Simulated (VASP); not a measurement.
# Ag in VASP: notebook

The runs below take Ag through relaxation of cell and atoms, single point, with PBE.

Program: VASP 6.6.1. These are calculated values, not measurements. Logs are shortened: lines on timing, memory, paths and dates and some standing lists are left out, and cuts for length are marked.

**1. The cell of the first run**

Symmetry: Fm-3m, No. 225, cubic system. Conventional cell: a = 3.917 Å, b = 3.917 Å, c = 3.917 Å, α = 90.00°, β = 90.00°, γ = 90.00°. Within 3.7 Å of Ag (site symmetry m-3m) lie 12 Ag at 2.77 Å.

**2. Relaxation of cell and atoms, PBE**

INCAR

```
ALGO = Normal
EDIFF = 1E-7
EDIFFG = -0.005
ENCUT = 500
GGA = PE
GGA_COMPAT = F
IBRION = 2
ISIF = 3
ISMEAR = -1
LASPH = T
LCHARG = F
LREAL = F
LWAVE = F
NELM = 120
NELMIN = 4
NSW = 100
PREC = Accurate
SIGMA = 0.08
```

KPOINTS

```
k-points
0
Gamma
  16 16 16
```

POSCAR

```
Ag
1.0
    0.0000000000      1.9586947019      1.9586947019
    1.9586947019      0.0000000000      1.9586947019
    1.9586947019      1.9586947019      0.0000000000
Ag
1
Direct
    0.0000000000      0.0000000000      0.0000000000
```

Potentials or basis: VASP PAW PBE potentials, release 64 (Ag).

Command:

```
$ cat potpaw_PBE.64/Ag/POTCAR > POTCAR
$ mpirun -np 1 vasp_std > vasp.out
```

OUTCAR:

```text
EDIFF = 1E-7
   EDIFFG = -0.005
   ENCUT = 500
   GGA = PE
   IBRION = 2
   ISIF = 3
   ISMEAR = -1
   LASPH = T
   LREAL = F
   NELM = 120
   NELMIN = 4
   NSW = 100
   PREC = Accurate

 ion  position               nearest neighbor table
   1  0.000  0.000  0.000-

  LATTYP: Found a face centered cubic cell.
 ALAT       =     3.9173894038

  Lattice vectors:

 A1 = (   0.0000000000,   1.9586947019,   1.9586947019)
 A2 = (   1.9586947019,   0.0000000000,   1.9586947019)
 A3 = (   1.9586947019,   1.9586947019,   0.0000000000)

Analysis of symmetry for initial positions (statically):
=====================================================================
 Subroutine PRICEL returns:
 Original cell was already a primitive cell.

 Routine SETGRP: Setting up the symmetry group for a
 face centered cubic supercell.

 Subroutine GETGRP returns: Found 48 space group operations
 (whereof 48 operations were pure point group operations)
 out of a pool of 48 trial point group operations.

The static configuration has the point symmetry O_h .

Analysis of symmetry for dynamics (positions and initial velocities):
=====================================================================
 Subroutine PRICEL returns:
 Original cell was already a primitive cell.

 Routine SETGRP: Setting up the symmetry group for a
 face centered cubic supercell.

 Subroutine GETGRP returns: Found 48 space group operations
 (whereof 48 operations were pure point group operations)
 out of a pool of 48 trial point group operations.

The dynamic configuration has the point symmetry O_h .

 Subroutine INISYM returns: Found 48 space group operations
 (whereof 48 operations are pure point group operations),
 and found     1 'primitive' translations

----------------------------------------------------------------------------------------

                                     Primitive cell

  volume of cell :      15.0290

  direct lattice vectors                    reciprocal lattice vectors
     0.000000000  1.958694702  1.958694702    -0.255272044  0.255272044  0.255272044
     1.958694702  0.000000000  1.958694702     0.255272044 -0.255272044  0.255272044
     1.958694702  1.958694702  0.000000000     0.255272044  0.255272044 -0.255272044

  length of vectors
     2.770012612  2.770012612  2.770012612     0.442144150  0.442144150  0.442144150

  position of ions in fractional coordinates (direct lattice)
     0.000000000  0.000000000  0.000000000

  ion indices of the primitive-cell ions
   primitive index   ion index
                 1           1

----------------------------------------------------------------------------------------

 KPOINTS: k-points

Automatic generation of k-mesh.
 Grid dimensions read from file:
 generate k-points for:   16   16   16

 Generating k-lattice:

  Cartesian coordinates                     Fractional coordinates (reciprocal lattice)
    -0.015954503  0.015954503  0.015954503     0.062500000  0.000000000  0.000000000
     0.015954503 -0.015954503  0.015954503     0.000000000  0.062500000  0.000000000
     0.015954503  0.015954503 -0.015954503     0.000000000  0.000000000  0.062500000

  Length of vectors
     0.027634009  0.027634009  0.027634009

  Shift w.r.t. Gamma in fractional coordinates (k-lattice)
     0.000000000  0.000000000  0.000000000

 Subroutine IBZKPT returns following result:
 ===========================================

 Found    145 irreducible k-points:

 Following reciprocal coordinates:
            Coordinates               Weight
  0.000000  0.000000  0.000000      1.000000
  0.062500  0.000000  0.000000      8.000000
  0.125000  0.000000  0.000000      8.000000
  0.187500  0.000000  0.000000      8.000000
  0.250000  0.000000  0.000000      8.000000
  0.312500  0.000000  0.000000      8.000000
[... 16 lines left out ...]
 -0.125000  0.062500  0.000000     24.000000
 -0.062500  0.062500  0.000000     12.000000
 [... further k-points ...]
   k-points           NKPTS =    145   k-points in BZ     NKDIM =    145   number of bands    NBANDS=      9
   number of dos      NEDOS =    301   number of ions     NIONS =      1
   total plane-waves  NPLWV =   8000
   dimension x,y,z NGX =    20 NGY =   20 NGZ =   20
   dimension x,y,z NGXF=    40 NGYF=   40 NGZF=   40
   ions per type =               1
   NGX,Y,Z   is equivalent  to a cutoff of  12.00, 12.00, 12.00 a.u.
   NGXF,Y,Z  is equivalent  to a cutoff of  24.01, 24.01, 24.01 a.u.
 SYSTEM =  unknown system
   PREC   = accura    normal or accurate (medium, high low for compatibility)
   ISTART =      0    job   : 0-new  1-cont  2-samecut
   ICHARG =      2    charge: 1-file 2-atom 10-const
   ISPIN  =      1    spin polarized calculation?
   LNONCOLLINEAR =      F non collinear calculations
   LSORBIT =      F    spin-orbit coupling
   LASPH  =      T    aspherical Exc in radial PAW
   ENCUT  =  500.0 eV  36.75 Ry    6.06 a.u.   5.05  5.05  5.05*2*pi/ulx,y,z
   NELM   =    120;   NELMIN=  4; NELMDL= -5     # of ELM steps
   EDIFF  = 0.1E-06   stopping-criterion for ELM
   LREAL  =      F    real-space projection
   EDIFFG = -.5E-02   stopping-criterion for IOM
   NSW    =    100    number of steps for IOM
   IBRION =      2    ionic relax: 0-MD 1-quasi-New 2-CG
   NFREE  =      1    steps in history (QN), initial steepest desc. (CG)
   ISIF   =      3    stress and relaxation
   ISYM   =      2    0-nonsym 1-usesym 2-fastsym
   POTIM  = 0.5000    time-step for ionic-motion
   TEBEG  =    0.0;   TEEND  =   0.0 temperature during run
   PSTRESS=    0.0 pullay stress
   NELECT =      11.0000    total number of electrons
   NUPDOWN=      -1.0000    fix difference up-down
   EMIN   =  10.00;   EMAX   =-10.00  energy-range for DOS
   EFERMI =   0.00;   METHOD = LEGACY
   ISMEAR =    -1;   SIGMA  =   0.08  broadening in eV -4-tet -1-fermi 0-gaus
   EFERMI_NEDOS =   21; number of points for ismear=-14 and -15
   IALGO  =     38    algorithm
   IMIX   =      4    mixing-type and parameters
     AMIX     =   0.40;   BMIX     =  1.00
     AMIX_MAG =   1.60;   BMIX_MAG =  1.00
  volume/ion in A,a.u.               =      15.03       101.42
  Fermi-wavevector in a.u.,A,eV,Ry     =   1.475352  2.788011 29.615305  2.176663
  Thomas-Fermi vector in A             =   2.590012
   LORBIT       =      0    0 simple, 1 ext, 2 COOP (PROOUT), +10 PAW based schemes
   GGA     = PE    functional components
   LHFCALC =     F    Hartree Fock is set to
   AEXX    =    0.0000 exact exchange contribution
   IVDW    =     0    specifies the selected vdW correction
   LEPSILON=     F    determine dielectric tensor
   LRPA    =     F    only Hartree local field effects (RPA)
 conjugate gradient relaxation of ions
 non-spin polarized calculation
  energy-cutoff  :      500.00
  volume of cell :       15.03
 maximum number of plane-waves:       392
   NGX = 11   NGY = 11   NGZ = 11

--------------------------------------- Ionic step        1  -------------------------------------------

 number of electron      10.9999997 magnetization

 Free energy of the ion-electron system (eV)
  ---------------------------------------------------
  ext. energy  EPLUGINS =         0.00000000
  ---------------------------------------------------
  free energy    TOTEN  =        -2.53792313 eV

  energy without entropy =       -2.53307002  energy(sigma->0) =       -2.53549658

 E-fermi :  10.3219     XC(G=0): -12.9806

 val. band max:       10.3200728057   @ k =   0.5000   0.1875   0.0625
 cond. band min:      10.3592670534   @ k =   0.5000   0.3125   0.1250
 fundamental gap:      0.0391942477
 Fermi energy:        10.3218519928

 k-point     1 :       0.0000    0.0000    0.0000
  band No.  band energies     occupation
      1       1.5695      2.00000
      2       5.0033      2.00000
      3       5.0033      2.00000
      4       5.0033      2.00000
      5       6.2951      2.00000
      6       6.2951      2.00000
      7      26.5522      0.00000
      8      30.8846      0.00000
      9      30.8846      0.00000
[... 265 lines left out ...]
 k-point    24 :      -0.0625    0.0625    0.0000
  band No.  band energies     occupation
      1       1.9254      2.00000
      2       4.8919      2.00000
      3       5.1016      2.00000
      4       5.1360      2.00000
      5       6.1923      2.00000
      6       6.3188      2.00000
      7      26.7261      0.00000
      8      28.8918      0.00000
      9      30.4286      0.00000

 [... further k-points ...]
[... 5 lines left out ...]
  --------------------------------------------------------------------------------------
  -------------------------------------------------------------------------------------
  Total        2.3798887      2.3798887      2.3798887      0.0000000      0.0000000     -0.0000000
  in kB      253.7096525    253.7096525    253.7096525      0.0000000      0.0000000     -0.0000000
  external PRESSURE =     253.7096525 kB  Pullay stress =       0.0000000 kB
[... 86 lines left out ...]
  FREE ENERGIE OF THE ION-ELECTRON SYSTEM (eV)
  ---------------------------------------------------
  free  energy   TOTEN  =        -2.7216239548 eV

  energy  without entropy=       -2.7161259539  energy(sigma->0) =       -2.71887495

[... ionic steps 4 to 17 ...]

--------------------------------------- Ionic step       18  -------------------------------------------

 number of electron      10.9999991 magnetization

------------------------ aborting loop because EDIFF is reached ----------------------------------------
[... 65 lines left out ...]
--------------------------------------- Ionic step       20  -------------------------------------------

 number of electron      10.9999990 magnetization

 Free energy of the ion-electron system (eV)
  ---------------------------------------------------
  ext. energy  EPLUGINS =         0.00000000
  ---------------------------------------------------
  free energy    TOTEN  =        -2.72164394 eV

  energy without entropy =       -2.71615163  energy(sigma->0) =       -2.71889779

 E-fermi :   7.7856     XC(G=0): -11.9417

 val. band max:        7.7737006513   @ k =   0.5000   0.1875   0.0625
 cond. band min:       7.8654300157   @ k =   0.4375   0.3750   0.0000
 fundamental gap:      0.0917293644
 Fermi energy:         7.7856297600

 k-point     1 :       0.0000    0.0000    0.0000
  band No.  band energies     occupation
      1       0.3761      2.00000
      2       3.1706      2.00000
      3       3.1706      2.00000
      4       3.1706      2.00000
      5       4.1245      2.00000
      6       4.1245      2.00000
      7      23.7372      0.00000
      8      27.0477      0.00000
      9      27.0477      0.00000
[... 265 lines left out ...]
 k-point    24 :      -0.0625    0.0625    0.0000
  band No.  band energies     occupation
      1       0.6856      2.00000
      2       3.0920      2.00000
      3       3.2451      2.00000
      4       3.2719      2.00000
      5       4.0520      2.00000
      6       4.1439      2.00000
      7      23.6652      0.00000
      8      25.0594      0.00000
      9      26.4105      0.00000

 [... further k-points ...]
[... 5 lines left out ...]
  --------------------------------------------------------------------------------------
  -------------------------------------------------------------------------------------
  Total       -0.0027101     -0.0027101     -0.0027101      0.0000000     -0.0000000     -0.0000000
  in kB       -0.2434055     -0.2434055     -0.2434055      0.0000000     -0.0000000     -0.0000000
  external PRESSURE =      -0.2434055 kB  Pullay stress =       0.0000000 kB
[... 16 lines left out ...]
  FREE ENERGIE OF THE ION-ELECTRON SYSTEM (eV)
  ---------------------------------------------------
  free  energy   TOTEN  =        -2.7216439434 eV

  energy  without entropy=       -2.7161516347  energy(sigma->0) =       -2.71889779

 reached required accuracy - stopping structural energy minimisation
```

Run time: 2.9 min. Hardware: 1 thread of Intel Xeon 8481C, shared host; peak memory 0.15 GiB.

What came out:

```
Free energy                           : -2.7216 eV
Relaxed volume                        : 17.84 Å³/atom
Relaxed cell                          : a = 2.933 Å, b = 2.933 Å, c = 2.933 Å, α = 60.00°, β = 60.00°, γ = 60.00°
Space group after relaxing (to 0.1 Å) : Fm-3m (No. 225)
Energy gained by relaxing             : 183.7 meV/atom
Ionic steps                           : 20
Pressure after relaxing               : 0.0 GPa
Band gap on the k mesh                : zero (an odd number of electrons rules out a gap without spin polarisation)
```

Step by step:
```tsv
step	energy change (eV)	largest force (eV/Å)	pressure (GPa)	volume (Å³)
1	0.0000	0.0000	25.37	15.03
2	-0.0816	0.0000	-9.25	20.82
3	-0.1837	0.0000	-0.18	17.87
4	-0.1837	0.0000	0.11	17.81
5	-0.1837	0.0000	0.13	17.81
6	-0.1837	0.0000	0.13	17.81
7	-0.1837	0.0000	0.13	17.81
8	-0.1837	0.0000	0.13	17.81
9	-0.1837	0.0000	0.13	17.81
10	-0.1837	0.0000	0.13	17.81
11	-0.1837	0.0000	0.13	17.81
12	-0.1837	0.0000	0.13	17.81
13	-0.1837	0.0000	0.13	17.81
14	-0.1837	0.0000	0.12	17.81
15	-0.1837	0.0000	0.12	17.81
16	-0.1837	0.0000	0.12	17.81
17	-0.1837	0.0000	0.11	17.81
18	-0.1837	0.0000	0.09	17.82
19	-0.1837	0.0000	0.05	17.82
20	-0.1837	0.0000	-0.02	17.84
```

Final structure:
```xyz
1
Lattice="0.0000 2.0739 2.0739 2.0739 0.0000 2.0739 2.0739 2.0739 0.0000" Properties=species:S:1:pos:R:3 pbc="T T T"
Ag    0.0000    0.0000    0.0000
```

Caveat: the volume moved by over 15 % at a fixed basis, so the end points are rough.

(Continued in part 2 of 2.)

The gap in the log of VASP goes by the Fermi energy; the results here count the filled bands.